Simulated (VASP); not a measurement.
Write the native input for VASP 6.6.1 that does the following.

| Property | Result |
| --- | --- |
| Task | single point |
| Functional | r2SCAN |
| Potentials or basis | VASP PAW PBE potentials, release 64 (Ba_sv, F) |
| Cutoff | 660 eV |
| k mesh | 8 × 8 × 8 |
| Occupations | gaussian, width 0.01 eV |
| Spin | non-collinear spin, zero start, spin-orbit coupling |
| Starting moments | [[0.0, 0.0, 0.0], [0.0, 0.0, 0.0], [0.0, 0.0, 0.0]] μB |
| Dipole correction | no |
| Further INCAR settings | ALGO = Normal; EDIFF = 1e-06; NBANDS = 37 |

Crystal: BaF2.

```
Ba F
1.0
     0.00000    3.15911    3.15911
     3.15911    0.00000    3.15911
     3.15911    3.15911    0.00000
Ba F
1 2
Direct
  0.00000 0.00000 0.00000
  0.25000 0.25000 0.25000
  0.75000 0.75000 0.75000
```

This cell differs from its parent crystal: strain +2.0%.

The input as run:

POSCAR

```
BaF2
1.0
    0.0000000000      3.1591070472      3.1591070472
    3.1591070472      0.0000000000      3.1591070472
    3.1591070472      3.1591070472      0.0000000000
Ba F
1 2
Direct
    0.0000000000      0.0000000000      0.0000000000
    0.2500000000      0.2500000000      0.2500000000
    0.7500000000      0.7500000000      0.7500000000
```

INCAR.step1

```
PREC = Accurate
ENCUT = 660
ISMEAR = 0
SIGMA = 0.01
LREAL = F
LASPH = T
NELM = 200
MAGMOM = 0 0 0 0 0 0 0 0 0
LSORBIT = T
GGA_COMPAT = F
NBANDS = 37
GGA = PE
ALGO = Normal
EDIFF = 1E-5
LWAVE = T
LCHARG = F
```

INCAR.step2

```
PREC = Accurate
ENCUT = 660
EDIFF = 1E-6
ISMEAR = 0
SIGMA = 0.01
LREAL = F
LASPH = T
NELM = 200
ALGO = Normal
ISIF = 2
LWAVE = F
LCHARG = T
MAGMOM = 0 0 0 0 0 0 0 0 0
LORBIT = 11
LSORBIT = T
GGA_COMPAT = F
LORBMOM = T
METAGGA = R2SCAN
LMIXTAU = T
LVHAR = T
NBANDS = 37
ISTART = 1
```

KPOINTS

```
Automatic mesh
0
Gamma
  8 8 8
```

Potentials or basis: VASP PAW PBE potentials, release 64 (Ba_sv, F).

Run with:

```sh
$ cat potpaw_PBE.64/Ba_sv/POTCAR potpaw_PBE.64/F/POTCAR > POTCAR
$ cp INCAR.step1 INCAR
$ mpirun -np 1 vasp_ncl > vasp.out
$ cp INCAR.step2 INCAR
$ mpirun -np 1 vasp_ncl > vasp.out
```

Results of the run:

```json
{
 "Pressure": "-2.5 GPa",
 "Net moment": "0.00 μB per cell",
 "Valence electrons inside the program's atomic spheres": "Ba 7.84; F 6.12"
}
```

Caveat: the cell differs from its parent crystal (strain +2.0%); the PAW data sets were made with another functional, which shifts forces and pressure a little.

Wall time 45 min on 1 thread of Oxide Virtual Turin-like Processor, on a shared host, peak memory 0.61 GiB.
